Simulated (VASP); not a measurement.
Input of a VASP 6.6.1 run:

File INCAR:

```
SYSTEM = Ta3AsAu2O13
PREC     = Accurate       ! precision mode
ENCUT    = 520            ! plane-wave cutoff, eV
EDIFF    = 1E-7           ! SCF threshold, eV
ISMEAR   = -1             ! smearing method
SIGMA    = 0.05           ! smearing width, eV
LREAL    = Auto         
LASPH    = .True.         ! aspherical terms in the spheres
NELM     = 100            ! most SCF steps
ALGO     = Normal         ! electronic algorithm
ISIF     = 2              ! what is computed and relaxed
LWAVE    = .False.        ! write WAVECAR
LCHARG   = .True.         ! write CHGCAR
GGA      = RE             ! functional
LELF     = .True.         ! ELF
LVHAR    = .True.       
NBANDS   = 84             ! bands
```

KPOINTS

```
regular mesh
0
Gamma
  4 4 4
  0 0 0
```

POSCAR

```
Ta3AsAu2O13
1.0
    5.2423700000      3.0266800000      4.1427300000
   -5.2423700000      3.0266800000      4.1427300000
    0.0000000000     -6.0533700000      4.1427300000
Ta As Au O
3 1 2 13
Direct
    0.2310800000      0.5722900000      0.2310800000
    0.2310800000      0.2310800000      0.5722900000
    0.5722900000      0.2310800000      0.2310800000
    0.5587800000      0.5587800000      0.5587800000
    0.9655900000      0.9655900000      0.9655900000
    0.7510500000      0.7510500000      0.7510500000
    0.4088400000      0.6676200000      0.4088400000
    0.4088400000      0.4088400000      0.6676200000
    0.6676200000      0.4088400000      0.4088400000
    0.4972600000      0.0131300000      0.3602400000
    0.3602400000      0.4972600000      0.0131300000
    0.0131300000      0.3602400000      0.4972600000
    0.3602400000      0.0131300000      0.4972600000
    0.0131300000      0.4972600000      0.3602400000
    0.4972600000      0.3602400000      0.0131300000
    0.1096300000      0.7480600000      0.1096300000
    0.1096300000      0.1096300000      0.7480600000
    0.7480600000      0.1096300000      0.1096300000
    0.3084000000      0.3084000000      0.3084000000
```

Potentials or basis: VASP PAW PBE potentials, release 64 (Ta_pv, As, Au, O).

The run is started by

```sh
$ cat potpaw_PBE.64/Ta_pv/POTCAR potpaw_PBE.64/As/POTCAR potpaw_PBE.64/Au/POTCAR potpaw_PBE.64/O/POTCAR > POTCAR
$ mpirun -np 1 vasp_std > vasp.out
```

Task: Estimate the band gap on the k mesh.

Result: 1.09 eV (least direct gap 1.12 eV).

Task: What does it give for the pressure?

Result: 2.2 GPa.

Task: Predict the largest force.

Result: 0.362 eV/Å.

Stress tensor (GPa, compression positive):
```
2.44 0.00 0.00
0.00 2.44 0.00
0.00 0.00 1.68
```

Caveat: the PAW data sets were made with another functional, which shifts forces and pressure a little; spin-orbit coupling is left out, which moves the levels of the heavy elements. A k mesh can miss the band edges.

Run time: the revPBE single point behind this (19 atoms in its input) took 12 min of wall time on one MPI rank of Intel Xeon Platinum 8259CL (Skylake/Cascade Lake). The host was shared with other jobs, which can slow a run.
